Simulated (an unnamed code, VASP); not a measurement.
# CdH2: VASP beside the unnamed code

Contents of INCAR:

```
SYSTEM = CdH2
  PREC = Accurate
  ENCUT = 600
  EDIFF = 1E-7
  ISMEAR = 0
  SIGMA = 0.1
  LREAL = .False.
  LASPH = .True.
  NELM = 80
  ALGO = Fast
  ISIF = 3
  LWAVE = .False.
  LCHARG = .False.
  GGA = PE
  IBRION = 2
  NSW = 90
  EDIFFG = -0.04
```

KPOINTS

```
Automatic mesh
0
Gamma
  6 6 4
  0 0 0
```

Contents of POSCAR:

```
CdH2
1.0
    2.0172377549     -3.1437330053      0.0000000000
    2.0172377549      3.1437330053      0.0000000000
    0.0000000000      0.0000000000      6.9542548686
Cd H
2 4
Direct
    0.0000000000      0.0000000000      0.6666666667
    0.0000000000      0.0000000000      0.3333333333
    0.0000000000      0.5000000000      0.6666666667
    0.5000000000      0.0000000000      0.6666666667
    0.0000000000      0.5000000000      0.3333333333
    0.5000000000      0.0000000000      0.3333333333
```

Input for the unnamed code:

```yaml
crystal:
  lattice:
    - [2.0172377549, -3.1437330053, 0.0]
    - [2.0172377549, 3.1437330053, 0.0]
    - [0.0, 0.0, 6.9542548686]
  atoms:
    - { symbol: Cd, position: [0.0, 0.0, 0.6666666667] }
    - { symbol: Cd, position: [0.0, 0.0, 0.3333333333] }
    - { symbol: H, position: [0.0, 0.5, 0.6666666667] }
    - { symbol: H, position: [0.5, 0.0, 0.6666666667] }
    - { symbol: H, position: [0.0, 0.5, 0.3333333333] }
    - { symbol: H, position: [0.5, 0.0, 0.3333333333] }
basis:
  ecutwfc: 420
kpoints:
  mp_grid: { grid: [6, 6, 4] }
hamiltonian:
  xc: pbe
scf:
  occupations: { method: gaussian, width: 0.1 }
  lower_state_search: "off"
output:
  forces: true
  stress: true
  eigenvalues: true
relax:
  adjacent_minimum: "off"
  f_tol: 0.04
  max_steps: 70
  cell: { stress_tol: 0.4 }
```

Alike in both runs: task relaxation of cell and atoms; functional PBE; k mesh 6 × 6 × 4; occupations gaussian, width 0.1 eV; no spin polarisation.

```csv
,VASP,unnamed code
version,VASP 6.6.1,unnamed code
potentials or method,"VASP PAW PBE potentials, release 64 (Cd, H), cutoff 600 eV","scalar-relativistic, plane waves, PAW"
valence electrons in the cell,28,44
```

```tsv
	VASP	unnamed code	unnamed code less VASP
gap on the k mesh at the Fermi level, each at its own relaxed structure (eV)	none	none	-
relaxed volume (Å³/atom)	19.55	15.58	-3.965
relaxed length of the cell vector where the two differ most in proportion (Å)	8.104	6.549	-1.5553
```

A gap of «none» marks a metal or a gap that the smearing closes. One of these differences is far larger than is usual between the two programs; its cause wasn't traced. VASP's potentials hold 28 valence electrons a cell and the unnamed code's 44, so a difference there can come from the potentials and not from the codes.

Noted on VASP's run: the volume moved by over 15 %.

Run times:

- unnamed code: 82 s of wall time on 1 thread of an Arm Neoverse V1, started by `dft run input.yaml --threads 1 --pin off --max-ram 2560MiB --backend cpu --events-out ev --progress --plain --runs-dir out`.

Each time is that of a single run on a shared host, so it is rough. The unnamed code's time covers its whole relaxation, of 16 steps. The unnamed code was a development build.
